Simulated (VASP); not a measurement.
# Be3Te2Se (P-3m1) in VASP: notebook

Runs on Be3Te2Se. Level: PBE. Tasks: single point, relaxation of cell and atoms.

All numbers are computed with VASP 6.6.1; they aren't measurements. Logs are shortened: lines on timing, memory, paths and dates and some standing lists are left out, and cuts for length are marked.

## 1. The cell of the first run

It takes space group P-3m1 (No. 164, trigonal). The conventional cell has a = 5.517 Å, b = 5.517 Å, c = 5.914 Å, α = 90.00°, β = 90.00°, γ = 120.00°. Within 3.1 Å of Be (site symmetry 2/m) lie 2 Te at 2.32 Å and 4 Be at 2.76 Å. Te (site symmetry 3m) has 3 Be at 2.32 Å within 3.1 Å. Se (site symmetry -3m) has 6 Te at 3.43 Å and 12 Be at 4.04 Å within 4.5 Å.

The cell was generated, and may not be a known phase.

## 2. Single point, PBE

INCAR

```
PREC = Accurate
ENCUT = 600
EDIFF = 1E-6
ISMEAR = 0
SIGMA = 0.15
LREAL = F
LASPH = T
NELM = 120
ALGO = Normal
ISIF = 2
LWAVE = F
LCHARG = T
GGA = PE
LELF = T
LVHAR = T
NBANDS = 21
GGA_COMPAT = F
```

KPOINTS

```
Automatic mesh
0
Gamma
  3 3 2
```

POSCAR

```
Be3Te2Se
1.0
    5.5169829434     -0.0000000029      0.0000000000
   -2.7584914691      4.7778473827      0.0000000000
    0.0000000000      0.0000000000      5.9140608374
Be Te Se
3 2 1
Direct
    0.5000000000      0.5000000000      0.0000000000
    0.5000000000      0.0000000000      0.0000000000
    0.0000000000      0.5000000000      0.0000000000
    0.3333333333      0.6666666667      0.2845359600
    0.6666666667      0.3333333333      0.7154640400
    0.0000000000      0.0000000000      0.5000000000
```

Potentials or basis: VASP PAW PBE potentials, release 64 (Be, Te, Se).

Started as:

```console
> cat potpaw_PBE.64/Be/POTCAR potpaw_PBE.64/Te/POTCAR potpaw_PBE.64/Se/POTCAR > POTCAR
> mpirun -np 1 vasp_std > vasp.out
```

OUTCAR:

```text
PREC = Accurate
   ENCUT = 600
   EDIFF = 1E-6
   ISMEAR = 0
   LREAL = F
   LASPH = T
   NELM = 120
   ISIF = 2
   GGA = PE

 ion  position               nearest neighbor table
   1  0.500  0.500  0.000-   4 2.32   5 2.32
   2  0.500  0.000  0.000-   4 2.32   5 2.32
   3  0.000  0.500  0.000-   4 2.32   5 2.32
   4  0.333  0.667  0.285-   2 2.32   3 2.32   1 2.32
   5  0.667  0.333  0.715-   2 2.32   3 2.32   1 2.32
   6  0.000  0.000  0.500-

  LATTYP: Found a hexagonal cell.
 ALAT       =     5.5169829434
 C/A-ratio  =     1.0719737396

  Lattice vectors:

 A1 = (   5.5169829434,  -0.0000000029,   0.0000000000)
 A2 = (  -2.7584914691,   4.7778473827,   0.0000000000)
 A3 = (   0.0000000000,   0.0000000000,   5.9140608374)

Analysis of symmetry for initial positions (statically):
=====================================================================
 Subroutine PRICEL returns:
 Original cell was already a primitive cell.

 Routine SETGRP: Setting up the symmetry group for a
 hexagonal supercell.

 Subroutine GETGRP returns: Found 12 space group operations
 (whereof 12 operations were pure point group operations)
 out of a pool of 24 trial point group operations.

The static configuration has the point symmetry D_3d.

Analysis of symmetry for dynamics (positions and initial velocities):
=====================================================================
 Subroutine PRICEL returns:
 Original cell was already a primitive cell.

 Routine SETGRP: Setting up the symmetry group for a
 hexagonal supercell.

 Subroutine GETGRP returns: Found 12 space group operations
 (whereof 12 operations were pure point group operations)
 out of a pool of 24 trial point group operations.

The dynamic configuration has the point symmetry D_3d.

 Subroutine INISYM returns: Found 12 space group operations
 (whereof 12 operations are pure point group operations),
 and found     1 'primitive' translations

----------------------------------------------------------------------------------------

                                     Primitive cell

  volume of cell :     155.8905

  direct lattice vectors                    reciprocal lattice vectors
     5.516982943 -0.000000003  0.000000000     0.181258490  0.104649638  0.000000000
    -2.758491469  4.777847383  0.000000000     0.000000000  0.209299276  0.000000000
     0.000000000  0.000000000  5.914060837     0.000000000  0.000000000  0.169088555

  length of vectors
     5.516982943  5.516982943  5.914060837     0.209299276  0.209299276  0.169088555

  position of ions in fractional coordinates (direct lattice)
     0.500000000  0.500000000  0.000000000
     0.500000000  1.000000000  0.000000000
     1.000000000  0.500000000  0.000000000
     0.333333333  0.666666667  0.284535960
     0.666666667  0.333333333  0.715464040
     0.000000000  0.000000000  0.500000000

  ion indices of the primitive-cell ions
   primitive index   ion index
                 1           1
                 2           2
                 3           3
                 4           4
                 5           5
                 6           6

----------------------------------------------------------------------------------------

 KPOINTS: Automatic mesh

Automatic generation of k-mesh.
 Grid dimensions read from file:
 generate k-points for:    3    3    2

 Generating k-lattice:

  Cartesian coordinates                     Fractional coordinates (reciprocal lattice)
     0.060419497  0.034883213  0.000000000     0.333333333 -0.000000000  0.000000000
     0.000000000  0.069766425  0.000000000     0.000000000  0.333333333  0.000000000
     0.000000000  0.000000000  0.084544277     0.000000000  0.000000000  0.500000000

  Length of vectors
     0.069766425  0.069766425  0.084544277

  Shift w.r.t. Gamma in fractional coordinates (k-lattice)
     0.000000000  0.000000000  0.000000000

 Subroutine IBZKPT returns following result:
 ===========================================

 Found      6 irreducible k-points:

 Following reciprocal coordinates:
            Coordinates               Weight
  0.000000  0.000000  0.000000      1.000000
  0.333333  0.000000  0.000000      6.000000
  0.333333  0.333333  0.000000      2.000000
  0.000000  0.000000  0.500000      1.000000
  0.333333  0.000000  0.500000      6.000000
  0.333333  0.333333  0.500000      2.000000
   k-points           NKPTS =      6   k-points in BZ     NKDIM =      6   number of bands    NBANDS=     21
   number of dos      NEDOS =    301   number of ions     NIONS =      6
   total plane-waves  NPLWV = 110592
   dimension x,y,z NGX =    48 NGY =   48 NGZ =   48
   dimension x,y,z NGXF=    96 NGYF=   96 NGZF=   96
   ions per type =               3   2   1
   NGX,Y,Z   is equivalent  to a cutoff of  14.46, 14.46, 13.49 a.u.
   NGXF,Y,Z  is equivalent  to a cutoff of  28.93, 28.93, 26.99 a.u.
 SYSTEM =  unknown system
   PREC   = accura    normal or accurate (medium, high low for compatibility)
   ISTART =      0    job   : 0-new  1-cont  2-samecut
   ICHARG =      2    charge: 1-file 2-atom 10-const
   ISPIN  =      1    spin polarized calculation?
   LNONCOLLINEAR =      F non collinear calculations
   LSORBIT =      F    spin-orbit coupling
   LASPH  =      T    aspherical Exc in radial PAW
   ENCUT  =  600.0 eV  44.10 Ry    6.64 a.u.  11.02 11.02 11.81*2*pi/ulx,y,z
   NELM   =    120;   NELMIN=  2; NELMDL= -5     # of ELM steps
   EDIFF  = 0.1E-05   stopping-criterion for ELM
   LREAL  =      F    real-space projection
   EDIFFG = 0.1E-04   stopping-criterion for IOM
   NSW    =      0    number of steps for IOM
   IBRION =     -1    ionic relax: 0-MD 1-quasi-New 2-CG
   NFREE  =      0    steps in history (QN), initial steepest desc. (CG)
   ISIF   =      2    stress and relaxation
   ISYM   =      2    0-nonsym 1-usesym 2-fastsym
   POTIM  = 0.5000    time-step for ionic-motion
   TEBEG  =    0.0;   TEEND  =   0.0 temperature during run
   PSTRESS=    0.0 pullay stress
   NELECT =      24.0000    total number of electrons
   NUPDOWN=      -1.0000    fix difference up-down
   EMIN   =  10.00;   EMAX   =-10.00  energy-range for DOS
   EFERMI =   0.00;   METHOD = LEGACY
   ISMEAR =     0;   SIGMA  =   0.15  broadening in eV -4-tet -1-fermi 0-gaus
   EFERMI_NEDOS =   21; number of points for ismear=-14 and -15
   IALGO  =     38    algorithm
   IMIX   =      4    mixing-type and parameters
     AMIX     =   0.40;   BMIX     =  1.00
     AMIX_MAG =   1.60;   BMIX_MAG =  1.00
  volume/ion in A,a.u.               =      25.98       175.33
  Fermi-wavevector in a.u.,A,eV,Ry     =   0.877416  1.658075 10.474555  0.769858
  Thomas-Fermi vector in A             =   1.997361
   LORBIT       =      0    0 simple, 1 ext, 2 COOP (PROOUT), +10 PAW based schemes
   GGA     = PE    functional components
   LHFCALC =     F    Hartree Fock is set to
   AEXX    =    0.0000 exact exchange contribution
   IVDW    =     0    specifies the selected vdW correction
   LEPSILON=     F    determine dielectric tensor
   LRPA    =     F    only Hartree local field effects (RPA)
 non-spin polarized calculation
 Gauss-broadening in eV      SIGMA  =   0.15
  energy-cutoff  :      600.00
  volume of cell :      155.89
 maximum number of plane-waves:      5217
 NGX is ok and might be reduce to    48
   NGX = 23   NGY = 23   NGZ = 23

 number of electron      24.0000001 magnetization

 Free energy of the ion-electron system (eV)
  ---------------------------------------------------
  ext. energy  EPLUGINS =         0.00000000
  ---------------------------------------------------
  free energy    TOTEN  =       -16.96461209 eV

  energy without entropy =      -16.90429331  energy(sigma->0) =      -16.93445270

 E-fermi :   3.2553     XC(G=0):  -8.3136

 val. band max:        3.2004253145   @ k =   0.3333   0.0000   0.5000
 cond. band min:       3.3539856913   @ k =   0.3333   0.3333   0.0000
 fundamental gap:      0.1535603768
 Fermi energy:         3.2552687871

 k-point     1 :       0.0000    0.0000    0.0000
  band No.  band energies     occupation
      1      -9.3973      2.00000
      2      -8.4969      2.00000
      3      -7.3948      2.00000
      4      -1.6805      2.00000
      5      -0.4590      2.00000
      6      -0.4590      2.00000
      7      -0.3294      2.00000
      8      -0.2432      2.00000
      9      -0.2432      2.00000
     10       1.8755      2.00000
     11       2.6862      2.00000
     12       2.6862      2.00000
     13       3.6037      0.00102
     14       4.1740      0.00000
     15       4.1740      0.00000
     16       4.2110      0.00000
     17       6.1755      0.00000
     18       6.1755      0.00000
     19       8.2221      0.00000
     20       8.6829      0.00000
     21       8.6829      0.00000

 k-point     2 :       0.3333    0.0000    0.0000
  band No.  band energies     occupation
      1      -9.0846      2.00000
      2      -8.5991      2.00000
      3      -7.6639      2.00000
      4      -1.6806      2.00000
      5      -1.1622      2.00000
      6      -1.1156      2.00000
      7      -0.5471      2.00000
      8      -0.3020      2.00000
      9       0.3494      2.00000
     10       2.3399      2.00000
     11       2.7752      1.99999
     12       3.0345      1.96265
     13       3.0988      1.85985
     14       4.3235      0.00000
     15       4.8736      0.00000
     16       5.7537      0.00000
     17       6.8093      0.00000
     18       7.0604      0.00000
     19       8.4237      0.00000
     20       8.6367      0.00000
     21       9.2396      0.00000

 k-point     3 :       0.3333    0.3333    0.0000
  band No.  band energies     occupation
      1      -8.7516      2.00000
      2      -8.7516      2.00000
      3      -7.8871      2.00000
      4      -1.2217      2.00000
      5      -1.2217      2.00000
      6      -1.0675      2.00000
      7      -0.9922      2.00000
      8      -0.9922      2.00000
      9       0.0613      2.00000
     10       3.1721      1.56715
     11       3.3540      0.35200
     12       3.3540      0.35200
     13       3.9839      0.00000
     14       3.9839      0.00000
     15       4.1130      0.00000
     16       6.3578      0.00000
     17       6.3578      0.00000
     18       7.2428      0.00000
     19       8.2943      0.00000
     20       8.5448      0.00000
     21       8.5448      0.00000

 k-point     4 :       0.0000    0.0000    0.5000
  band No.  band energies     occupation
      1      -9.1863      2.00000
      2      -8.7759      2.00000
      3      -7.3456      2.00000
      4      -1.3061      2.00000
      5      -1.2242      2.00000
      6      -0.2630      2.00000
      7      -0.2630      2.00000
      8      -0.2594      2.00000
      9      -0.2594      2.00000
     10       2.2557      2.00000
     11       2.2557      2.00000
     12       2.2987      2.00000
     13       3.3801      0.23906
     14       3.6376      0.00031
     15       3.6376      0.00031
     16       6.3780      0.00000
     17       7.8057      0.00000
     18       7.8057      0.00000
     19       8.5289      0.00000
     20       8.5289      0.00000
     21       8.7346      0.00000

 k-point     5 :       0.3333    0.0000    0.5000
  band No.  band energies     occupation
      1      -8.9294      2.00000
      2      -8.7352      2.00000
      3      -7.6620      2.00000
      4      -2.1114      2.00000
      5      -1.6908      2.00000
      6      -0.5848      2.00000
      7      -0.4885      2.00000
      8      -0.3416      2.00000
      9       0.2852      2.00000
     10       2.5613      2.00000
     11       2.9586      1.99484
     12       3.2004      1.39489
     13       3.8723      0.00000
     14       4.7373      0.00000
     15       4.9215      0.00000
     16       5.8075      0.00000
     17       6.5849      0.00000
     18       7.0799      0.00000
     19       8.2304      0.00000
     20       8.2609      0.00000
     21       8.7752      0.00000

 k-point     6 :       0.3333    0.3333    0.5000
  band No.  band energies     occupation
      1      -8.7281      2.00000
      2      -8.7281      2.00000
      3      -7.8723      2.00000
      4      -2.2167      2.00000
      5      -2.2167      2.00000
      6      -1.2822      2.00000
      7       0.1062      2.00000
      8       0.3583      2.00000
      9       0.3583      2.00000
     10       2.6630      2.00000
     11       2.6630      2.00000
     12       3.0224      1.97185
     13       4.7542      0.00000
     14       4.7542      0.00000
     15       5.0384      0.00000
     16       6.4930      0.00000
     17       6.4930      0.00000
     18       7.9474      0.00000
     19       8.1785      0.00000
     20       8.4527      0.00000
     21       8.4527      0.00000

------------------------ aborting loop because EDIFF is reached ----------------------------------------

  FORCE on cell =-STRESS in cart. coord.  units (eV):
  Direction    XX          YY          ZZ          XY          YZ          ZX
  --------------------------------------------------------------------------------------
  -------------------------------------------------------------------------------------
  Total        0.4481638      0.4481638      0.1342815      0.0000000     -0.0000000      0.0000000
  in kB        4.6060399      4.6060399      1.3800888      0.0000000     -0.0000000      0.0000000
  external PRESSURE =       3.5307229 kB  Pullay stress =       0.0000000 kB

 VOLUME and BASIS-vectors are now :
 -----------------------------------------------------------------------------
  energy-cutoff  :      600.00
  volume of cell :      155.89
      direct lattice vectors                 reciprocal lattice vectors
     5.516982943 -0.000000003  0.000000000     0.181258490  0.104649638  0.000000000
    -2.758491469  4.777847383  0.000000000     0.000000000  0.209299276  0.000000000
     0.000000000  0.000000000  5.914060837     0.000000000  0.000000000  0.169088555

 POSITION                                       TOTAL-FORCE (eV/Angst)
 -----------------------------------------------------------------------------------
      1.37925      2.38892      0.00000        -0.000000      0.000000      0.000000
      2.75849     -0.00000      0.00000        -0.000000      0.000000      0.000000
     -1.37925      2.38892      0.00000        -0.000000      0.000000      0.000000
      0.00000      3.18523      1.68276        -0.000000      0.000000      0.119427
      2.75849      1.59262      4.23130         0.000000     -0.000000     -0.119427
      0.00000      0.00000      2.95703        -0.000000      0.000000      0.000000
 -----------------------------------------------------------------------------------
    total drift:                               -0.000000      0.000000     -0.000000

  FREE ENERGIE OF THE ION-ELECTRON SYSTEM (eV)
  ---------------------------------------------------
  free  energy   TOTEN  =       -16.9646120946 eV

  energy  without entropy=      -16.9042933071  energy(sigma->0) =      -16.93445270
```

It took 36 s on 1 thread of Intel Xeon 8481C, shared host; peak memory 0.32 GiB.

Results:

```yaml
Free_energy: -16.9646 eV
Pressure: 0.4 GPa
Largest_force: 0.119 eV/Å
Band_gap_on_the_k_mesh: zero (bands 12 and 13 overlap by 0.26 eV)
```

Forces in eV/Å, atoms in the order of the input:
```
Be   0.000  0.000  0.000
Be   0.000  0.000  0.000
Be   0.000  0.000  0.000
Te   0.000  0.000  0.119
Te   0.000  0.000 -0.119
Se   0.000  0.000  0.000
```

Stress tensor (GPa, compression positive):
```
0.46 0.00 0.00
0.00 0.46 0.00
0.00 0.00 0.14
```

Caveat: the k points lie up to 0.53 Å⁻¹ apart; semilocal functionals underestimate gaps, and a narrow one can read as zero; spin-orbit coupling is left out, which moves the levels of the heavy elements.

(Part 1 of 2 ends here.)

The gap in the log of VASP goes by the Fermi energy; the results here count the filled bands.